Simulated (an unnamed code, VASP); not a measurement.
# Two plane-wave programs on HfO2

```
CELL_PARAMETERS angstrom
-2.55750 -2.55750 0.00000
2.55750 -2.55750 0.00000
-3.83625 0.00000 10.23000
ATOMIC_POSITIONS crystal
Hf 0.29688 0.70312 0.93750
Hf 0.35938 0.64062 0.18750
Hf 0.67188 0.32812 0.43750
Hf 0.98438 0.01562 0.68750
O 0.45312 0.04688 0.06250
O 0.76562 0.73438 0.31250
O 0.07812 0.42188 0.56250
O 0.39062 0.10938 0.81250
O 0.26562 0.23438 0.31250
O 0.57812 0.92188 0.56250
O 0.89062 0.60938 0.81250
O 0.95312 0.54688 0.06250
```

Alike in both runs: task single point; functional r2SCAN; k mesh 6 × 6 × 3; occupations gaussian, width 0.05 eV; no spin polarisation.

|  | VASP | unnamed code |
| --- | --- | --- |
| version | VASP 6.6.1 | unnamed code |
| potentials or method | VASP PAW PBE potentials, release 64 (Hf_pv, O) | scalar-relativistic, plane waves, PAW |
| plane-wave cutoff (eV) | 520 | 500 |
| valence electrons in the cell | 88 | 152 |

|  | VASP | unnamed code | unnamed code less VASP |
| --- | --- | --- | --- |
| gap on the k mesh at the Fermi level (eV) | 2.63 | 2.63 | +0.006 |
| least direct gap on the mesh (eV) | 2.93 | 2.95 | +0.020 |
| pressure (GPa) | 0.1 | 3.5 | +3.36 |
| traceless stress, the component that is largest in VASP (GPa) | -5.10 | -5.21 | -0.112 |
| rms of the force components (eV/Å) | 2.385 | 2.389 | +0.0038 |

VASP's potentials were made for PBE, not for r2SCAN. Atom by atom the forces differ by 0.025 eV/Å (rms over components). With one functional, cell and mesh, what is left measures potentials, basis and numerics. VASP's potentials hold 88 valence electrons a cell and the unnamed code's 152, so a difference there can come from the potentials and not from the codes.

Neither program's run includes spin-orbit coupling.

Cost of the runs:

|  | VASP | unnamed code |
| --- | --- | --- |
| wall time | not given | 30 s |
| run on | 1 core | 2 threads |
| processor | Intel Xeon Platinum 8259CL (Skylake/Cascade Lake) | Intel Xeon 6975P-C (Granite Rapids) |
| launch command | `mpirun -np 1 vasp_std > vasp.out` | `dft run input.yaml --threads 2 --pin off --max-ram 5120MiB --backend cpu --events-out ev --progress --plain --runs-dir out` |

Each time is that of a single run on a host shared with other jobs, which can slow it. A time includes anything else that the run computed. The unnamed code was a development build. These times show the scale of the cost.
